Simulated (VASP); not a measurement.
# Te2Mo (P-1) in VASP: single point with PBE

Aim: the single point of Te2Mo with PBE.

All numbers are computed with VASP 6.6.1; they aren't measurements. Logs are shortened: lines on timing, memory, paths and dates and some standing lists are left out, and cuts for length are marked.

### 1 The cell of the first run

The typed cell holds 6 atoms: a = 3.557 Å, b = 3.557 Å, c = 15.242 Å, α = 87.99°, β = 85.99°, γ = 60.00°.

### 2 Single point, PBE (the part above a cut slid along it)

INCAR

```
PREC = Accurate
ENCUT = 520
EDIFF = 1E-7
ISMEAR = 0
SIGMA = 0.05
LREAL = F
LASPH = T
NELM = 100
ALGO = Normal
ISIF = 2
LWAVE = F
LCHARG = T
GGA = PE
LELF = T
LVHAR = T
NBANDS = 35
```

KPOINTS

```
regular mesh
0
Gamma
  9 9 2
```

POSCAR

```
Te2Mo
1.0
   -1.7785332447     -3.0805099428      0.0000000000
    1.7785332447     -3.0805099428      0.0000000000
   -0.5335599734     -0.9241529828     15.2047171722
Te Mo
4 2
Direct
    0.6273383638      0.6666666667      0.1310943429
    0.1440050305      0.3333333333      0.6310943429
    0.5559949695      0.6666666667      0.3689056571
    0.0726616362      0.3333333333      0.8689056571
    0.4416666667      0.6666666667      0.7500000000
    0.2583333333      0.3333333333      0.2500000000
```

Potentials or basis: VASP PAW PBE potentials, release 64 (Te, Mo_sv).

The run is started by

```sh
$ cat potpaw_PBE.64/Te/POTCAR potpaw_PBE.64/Mo_sv/POTCAR > POTCAR
$ mpirun -np 1 vasp_std > vasp.out
```

OUTCAR:

```text
PREC = Accurate
   ENCUT = 520
   EDIFF = 1E-7
   ISMEAR = 0
   LREAL = F
   LASPH = T
   NELM = 100
   ISIF = 2
   GGA = PE

 ion  position               nearest neighbor table
   1  0.627  0.667  0.131-   6 2.74   6 2.74   6 2.74   3 3.62
   2  0.144  0.333  0.631-   5 2.74   5 2.74   5 2.74   4 3.62
   3  0.556  0.667  0.369-   6 2.74   6 2.74   6 2.74   1 3.62
   4  0.073  0.333  0.869-   5 2.74   5 2.74   5 2.74   2 3.62
   5  0.442  0.667  0.750-   4 2.74   2 2.74   4 2.74   2 2.74   2 2.74   4 2.74
   6  0.258  0.333  0.250-   1 2.74   3 2.74   1 2.74   3 2.74   3 2.74   1 2.74

  LATTYP: Found a base centered monoclinic cell.
 ALAT       =     3.5570664894
 B/A-ratio  =     1.7320508076
 C/A-ratio  =     4.2850248407
 COS(beta)  =    -0.0700112627

  Lattice vectors:

 A1 = (   3.5570664894,   0.0000000000,   0.0000000000)
 A2 = (  -1.7785332447,   3.0805099428,   0.0000000000)
 A3 = (  -0.5335599734,  -0.9241529828,  15.2047171722)

Analysis of symmetry for initial positions (statically):
=====================================================================
 Subroutine PRICEL returns:
 Original cell was already a primitive cell.

 Routine SETGRP: Setting up the symmetry group for a
 base centered monoclinic supercell.

 Subroutine GETGRP returns: Found  2 space group operations
 (whereof  1 operations were pure point group operations)
 out of a pool of  4 trial point group operations.

The static configuration has the point symmetry C_1 .
 The point group associated with its full space group is S_2 .

Analysis of symmetry for dynamics (positions and initial velocities):
=====================================================================
 Subroutine PRICEL returns:
 Original cell was already a primitive cell.

 Routine SETGRP: Setting up the symmetry group for a
 base centered monoclinic supercell.

 Subroutine GETGRP returns: Found  2 space group operations
 (whereof  1 operations were pure point group operations)
 out of a pool of  4 trial point group operations.

The dynamic configuration has the point symmetry C_1 .
 The point group associated with its full space group is S_2 .

 Subroutine INISYM returns: Found  2 space group operations
 (whereof  1 operations are pure point group operations),
 and found     1 'primitive' translations

----------------------------------------------------------------------------------------
[... 97 lines left out ...]
   LSORBIT =      F    spin-orbit coupling
   LASPH  =      T    aspherical Exc in radial PAW
   ENCUT  =  520.0 eV  38.22 Ry    6.18 a.u.   6.61  6.61 28.34*2*pi/ulx,y,z
   NELM   =    100;   NELMIN=  2; NELMDL= -5     # of ELM steps
   EDIFF  = 0.1E-06   stopping-criterion for ELM
   LREAL  =      F    real-space projection
   EDIFFG = 0.1E-05   stopping-criterion for IOM
   NSW    =      0    number of steps for IOM
   IBRION =     -1    ionic relax: 0-MD 1-quasi-New 2-CG
   NFREE  =      0    steps in history (QN), initial steepest desc. (CG)
   ISIF   =      2    stress and relaxation
   ISYM   =      2    0-nonsym 1-usesym 2-fastsym
   POTIM  = 0.5000    time-step for ionic-motion
   TEBEG  =    0.0;   TEEND  =   0.0 temperature during run
   PSTRESS=    0.0 pullay stress
   NELECT =      52.0000    total number of electrons
   NUPDOWN=      -1.0000    fix difference up-down
   EMIN   =  10.00;   EMAX   =-10.00  energy-range for DOS
   EFERMI =   0.00;   METHOD = LEGACY
   ISMEAR =     0;   SIGMA  =   0.05  broadening in eV -4-tet -1-fermi 0-gaus
   EFERMI_NEDOS =   21; number of points for ismear=-14 and -15
   IALGO  =     38    algorithm
   IMIX   =      4    mixing-type and parameters
     AMIX     =   0.40;   BMIX     =  1.00
     AMIX_MAG =   1.60;   BMIX_MAG =  1.00
  volume/ion in A,a.u.               =      27.77       187.39
  Fermi-wavevector in a.u.,A,eV,Ry     =   1.110482  2.098507 16.778308  1.233171
  Thomas-Fermi vector in A             =   2.247034
   LORBIT       =      0    0 simple, 1 ext, 2 COOP (PROOUT), +10 PAW based schemes
   GGA     = PE    functional components
   LHFCALC =     F    Hartree Fock is set to
   AEXX    =    0.0000 exact exchange contribution
   IVDW    =     0    specifies the selected vdW correction
   LEPSILON=     F    determine dielectric tensor
   LRPA    =     F    only Hartree local field effects (RPA)
 non-spin polarized calculation
 Gauss-broadening in eV      SIGMA  =   0.05
  energy-cutoff  :      520.00
  volume of cell :      166.61
 maximum number of plane-waves:      4541
   NGX = 13   NGY = 13   NGZ = 57

 number of electron      52.0000000 magnetization

 Free energy of the ion-electron system (eV)
  ---------------------------------------------------
  ext. energy  EPLUGINS =         0.00000000
  ---------------------------------------------------
  free energy    TOTEN  =       -36.05636084 eV

  energy without entropy =      -36.05636084  energy(sigma->0) =      -36.05636084

 E-fermi :   7.0760     XC(G=0):  -9.7797

 val. band max:        6.7247443379   @ k =  -0.3333   0.3333   0.0000
 cond. band min:       7.7569623455   @ k =  -0.3333   0.3333   0.0000
 fundamental gap:      1.0322180076
 Fermi energy:         7.0759875040

 k-point     1 :       0.0000    0.0000    0.0000
  band No.  band energies     occupation
      1     -54.0011      2.00000
      2     -54.0011      2.00000
      3     -28.1464      2.00000
      4     -28.1464      2.00000
      5     -28.0437      2.00000
      6     -28.0437      2.00000
[... 901 lines left out ...]
     34      10.1278      0.00000
     35      12.5933      0.00000

 [... further k-points ...]
[... 5 lines left out ...]
  --------------------------------------------------------------------------------------
  -------------------------------------------------------------------------------------
  Total        0.0336098     -0.0112683      0.3439351     -0.0164554      0.0590914      0.1470837
  in kB        0.3232095     -0.1083620      3.3074561     -0.1582436      0.5682530      1.4144323
  external PRESSURE =       1.1741012 kB  Pullay stress =       0.0000000 kB

 VOLUME and BASIS-vectors are now :
 -----------------------------------------------------------------------------
  energy-cutoff  :      520.00
  volume of cell :      166.61
      direct lattice vectors                 reciprocal lattice vectors
    -1.778533245 -3.080509943  0.000000000    -0.281130534 -0.162310789 -0.019730719
     1.778533245 -3.080509943  0.000000000     0.281130534 -0.162310789  0.000000000
    -0.533559973 -0.924152983 15.204717172     0.000000000  0.000000000  0.065769063

 POSITION                                       TOTAL-FORCE (eV/Angst)
 -----------------------------------------------------------------------------------
      0.00000     -4.10735      1.99325         0.019609      0.007117      0.033143
     -0.00000     -2.05367      9.59561         0.000977      0.001427     -0.012536
      0.00000     -4.10735      5.60911        -0.000977     -0.001427      0.012536
     -0.00000     -2.05367     13.21146        -0.019609     -0.007117     -0.033143
      0.00000     -4.10735     11.40354        -0.010514     -0.006099     -0.005338
      0.00000     -2.05367      3.80118         0.010514      0.006099      0.005338
 -----------------------------------------------------------------------------------
    total drift:                               -0.000003      0.000005     -0.000000

  FREE ENERGIE OF THE ION-ELECTRON SYSTEM (eV)
  ---------------------------------------------------
  free  energy   TOTEN  =       -36.0563608363 eV

  energy  without entropy=      -36.0563608363  energy(sigma->0) =      -36.05636084
```

OSZICAR:

```text
N       E                     dE             d eps       ncg     rms          rms(c)
DAV:   1     0.389362507741E+03    0.38936E+03   -0.26779E+04  6588   0.131E+03
DAV:   2    -0.154981066590E+02   -0.40486E+03   -0.39191E+03  7047   0.310E+02
DAV:   3    -0.368464381518E+02   -0.21348E+02   -0.20927E+02  7119   0.620E+01
DAV:   4    -0.373772099269E+02   -0.53077E+00   -0.52830E+00  6820   0.966E+00
DAV:   5    -0.373931592856E+02   -0.15949E-01   -0.15943E-01  7349   0.167E+00    0.205E+01
DAV:   6    -0.366451292622E+02    0.74803E+00   -0.65381E+00  6272   0.138E+01    0.870E+00
DAV:   7    -0.365095229306E+02    0.13561E+00   -0.54317E+00  6071   0.114E+01    0.617E+00
DAV:   8    -0.360616053100E+02    0.44792E+00   -0.97331E-01  6072   0.538E+00    0.244E+00
DAV:   9    -0.360636220328E+02   -0.20167E-02   -0.23903E-01  6745   0.221E+00    0.104E+00
DAV:  10    -0.360559009403E+02    0.77211E-02   -0.35236E-02  6232   0.109E+00    0.365E-01
DAV:  11    -0.360563348742E+02   -0.43393E-03   -0.20428E-03  6491   0.205E-01    0.202E-01
DAV:  12    -0.360564007827E+02   -0.65909E-04   -0.12139E-04  6450   0.495E-02    0.193E-01
DAV:  13    -0.360563559135E+02    0.44869E-04   -0.35815E-04  6162   0.985E-02    0.279E-02
DAV:  14    -0.360563576355E+02   -0.17220E-05   -0.26092E-05  6968   0.224E-02    0.221E-02
DAV:  15    -0.360563600081E+02   -0.23725E-05   -0.31036E-06  5477   0.787E-03    0.102E-02
DAV:  16    -0.360563605480E+02   -0.53996E-06   -0.14575E-06  6146   0.535E-03    0.242E-03
DAV:  17    -0.360563607666E+02   -0.21857E-06   -0.59278E-08  4317   0.121E-03    0.131E-03
DAV:  18    -0.360563608363E+02   -0.69736E-07   -0.12169E-08  3488   0.534E-04
   1 F= -.36056361E+02 E0= -.36056361E+02  d E =-.128843E-24
```

stdout:

```text
POSCAR found type information on POSCAR TeMo
 POSCAR found :  2 types and       6 ions
 scaLAPACK will be used
 LDA part: xc-table for (Slater+PW92), standard interpolation
 POSCAR, INCAR and KPOINTS ok, starting setup
 FFT: planning ... GRIDC
 FFT: planning ... GRID_SOFT
 FFT: planning ... GRID
 WAVECAR not read
 entering main loop
```

It took 13 min on 1 thread of AMD EPYC 7R43 (Zen 3), shared host; peak memory 0.53 GiB.

What came out:

* Free energy: -36.0564 eV
* Pressure: 0.1 GPa
* Largest force: 0.039 eV/Å
* Band gap on the k mesh: 1.03 eV

Forces in eV/Å, atoms in the order of the input:
```
Te   0.020  0.007  0.033
Te   0.001  0.001 -0.013
Te  -0.001 -0.001  0.013
Te  -0.020 -0.007 -0.033
Mo  -0.011 -0.006 -0.005
Mo   0.011  0.006  0.005
```

Caveat: the cell differs from its parent crystal (the part above a cut slid along it); spin-orbit coupling is left out, which moves the levels of the heavy elements.
